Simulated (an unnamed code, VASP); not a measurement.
One calculation of ZnPtCl6, two programs

Contents of POSCAR:

```
ZnPtCl6
1.0
    6.2115050000      0.0000000000      0.0000000000
   -3.1057520000      5.3793230000      0.0000000000
   -3.1057520000      1.7931080000      5.9157730000
Cl Zn Pt
6 1 1
Direct
    0.2480000000      0.0850000000      0.7870000000
    0.9150000000      0.3760000000      0.7870000000
    0.6240000000      0.7520000000      0.7870000000
    0.7520000000      0.9150000000      0.2130000000
    0.0850000000      0.6240000000      0.2130000000
    0.3760000000      0.2480000000      0.2130000000
    0.5000000000      0.5000000000      0.5000000000
    0.0000000000      0.0000000000      0.0000000000
```

INCAR.step1

```
SYSTEM = ZnPtCl6
ALGO = Normal ; EDIFF = 1E-5
ENCUT = 400 ; GGA = PE
GGA_COMPAT = .FALSE. ; ISIF = 2
ISMEAR = -1 ; LASPH = .TRUE.
LREAL = .FALSE. ; LWAVE = .TRUE.
NBANDS = 42 ; NELM = 120
PREC = Accurate ; SIGMA = 0.1
```

INCAR.step2

```
SYSTEM = ZnPtCl6
ALGO = Normal ; EDIFF = 1E-6
ENCUT = 400 ; GGA = PE
GGA_COMPAT = .FALSE. ; HFSCREEN = 0.2079
ISIF = 2 ; ISMEAR = -1
ISTART = 1 ; LASPH = .TRUE.
LCHARG = .TRUE. ; LELF = .TRUE.
LHFCALC = .TRUE. ; LREAL = .FALSE.
LVHAR = .TRUE. ; LWAVE = .FALSE.
NBANDS = 42 ; NELM = 120
PREC = Accurate ; PRECFOCK = Normal
SIGMA = 0.1
```

File KPOINTS:

```
k-points
0
G
  2 2 2
  0 0 0
```

Input for the unnamed code:

```yaml
crystal:
  lattice:
    - [6.211505, 0.0, 0.0]
    - [-3.105752, 5.379323, 0.0]
    - [-3.105752, 1.793108, 5.915773]
  atoms:
    - { symbol: Cl, position: [0.248, 0.085, 0.787] }
    - { symbol: Cl, position: [0.915, 0.376, 0.787] }
    - { symbol: Cl, position: [0.624, 0.752, 0.787] }
    - { symbol: Cl, position: [0.752, 0.915, 0.213] }
    - { symbol: Cl, position: [0.085, 0.624, 0.213] }
    - { symbol: Cl, position: [0.376, 0.248, 0.213] }
    - { symbol: Zn, position: [0.5, 0.5, 0.5] }
    - { symbol: Pt, position: [0.0, 0.0, 0.0] }
  symmetry: { tolerance: 0.0003 }
kpoints:
  mp_grid: { grid: [2, 2, 2], shift: [0, 0, 0] }
magnetization:
  spin_polarized: false
scf:
  occupations: { method: fermi_dirac }
hamiltonian:
  pseudopotentials: { kind: paw }
  xc: hse06
basis:
  ecutwfc: 420
  fft_grid_basis: typed
output:
  forces: true
  stress: true
  eigenvalues: true
  bader: true
  populations: true
  elf: true
  write_potential: true
  volumetric_format: npy
  dos:
    e_range: [-12, 8]
    de: 0.05
    projected: { site_lists: { Cl: [Cl], Pt: [Pt], Zn: [Zn] } }
    method: { smearing: { sigma: 0.1, scheme: gaussian } }
```

Alike in both runs: task single point; functional HSE06; k mesh 2 × 2 × 2; no spin polarisation.

|  | VASP | unnamed code |
| --- | --- | --- |
| version | VASP 6.6.1 | unnamed code |
| potentials or method | VASP PAW PBE potentials, release 64 (Cl, Zn, Pt) | PAW plane waves |
| plane-wave cutoff (eV) | 400 | 420 |
| occupations | fermi-dirac, width 0.1 eV | fermi-dirac |
| valence electrons in the cell | 64 | 72 |

|  | VASP | unnamed code | unnamed code less VASP |
| --- | --- | --- | --- |
| pressure (GPa) | -2.4 | -2.1 | +0.26 |
| traceless stress, the component that is largest in VASP (GPa) | -0.84 | -0.86 | -0.020 |
| rms of the force components (eV/Å) | 0.399 | 0.412 | +0.0125 |

Atom by atom the forces differ by 0.014 eV/Å (rms over components). VASP's potentials hold 64 valence electrons a cell and the unnamed code's 72, so a difference there can come from the potentials and not from the codes. The unnamed code's warnings: stress exchange threshold loose, stress scf threshold loose, structure snapped to symmetry.

The k mesh is coarse, so the values compare programs but aren't converged. Spin-orbit coupling is off throughout.
